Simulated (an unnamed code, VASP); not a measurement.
One calculation of YAlC6N6, two programs

```xyz
14
Lattice="0.0000 5.6543 5.6543 5.6543 0.0000 5.6543 5.6543 5.6543 0.0000" Properties=species:S:1:pos:R:3 pbc="T T T"
Y     0.0000    0.0000    0.0000
Al    5.6543    5.6543    5.6543
C     2.5125    5.6543    5.6543
C     5.6543    2.5125    5.6543
C     5.6543    5.6543    2.5125
C     8.7961    5.6543    5.6543
C     5.6543    8.7961    5.6543
C     5.6543    5.6543    8.7961
N     3.6770    5.6543    5.6543
N     5.6543    3.6770    5.6543
N     5.6543    5.6543    3.6770
N     7.6316    5.6543    5.6543
N     5.6543    7.6316    5.6543
N     5.6543    5.6543    7.6316
```

Alike in both runs: functional PBE; k mesh 4 × 4 × 4; occupations gaussian, width 0.02 eV; no spin polarisation.

The unnamed code relaxed the structure, and its values are those at the end. VASP's run is a single point on that final structure, the one shown.

```csv
,VASP,unnamed code
version,VASP 6.6.1,unnamed code
potentials or method,"VASP PAW PBE potentials, release 64 (Y_sv, Al, C, N)","scalar-relativistic, plane waves, PAW"
plane-wave cutoff (eV),520,420
valence electrons in the cell,68,68
```

The unnamed code gave:

| Item | Value |
| --- | --- |
| gap on the k mesh at the Fermi level (eV) | 4.50 |
| least direct gap on the mesh (eV) | 4.50 |
| pressure (GPa) | 0.0 |
| rms of the force components (eV/Å) | 0.001 |

Q: Which values does VASP return?

A: gap on the k mesh at the Fermi level (eV): 4.49; least direct gap on the mesh (eV): 4.49; pressure (GPa): 0.3; rms of the force components (eV/Å): 0.230.

One of these differences is far larger than is usual between the two programs; its cause wasn't traced. The functional is the same, so the differences come from potentials, cutoffs and numerics. The unnamed code's warnings: xc potential rough in thin density.

Noted on VASP's run: the standard files for N, O and F lose accuracy on very short bonds.

How long it took:

- unnamed code: 19 s of wall time on 1 thread of an Intel Xeon 6975P-C (Granite Rapids), started by `dft run input.yaml --threads 1 --pin off --max-ram 2560MiB --backend cpu --events-out ev --progress --plain --runs-dir out`.

Each run was timed once on a host shared with other jobs, which can slow it. The unnamed code's time covers its whole relaxation, of 4 steps. The unnamed code was a development build. These times show the scale of the cost.
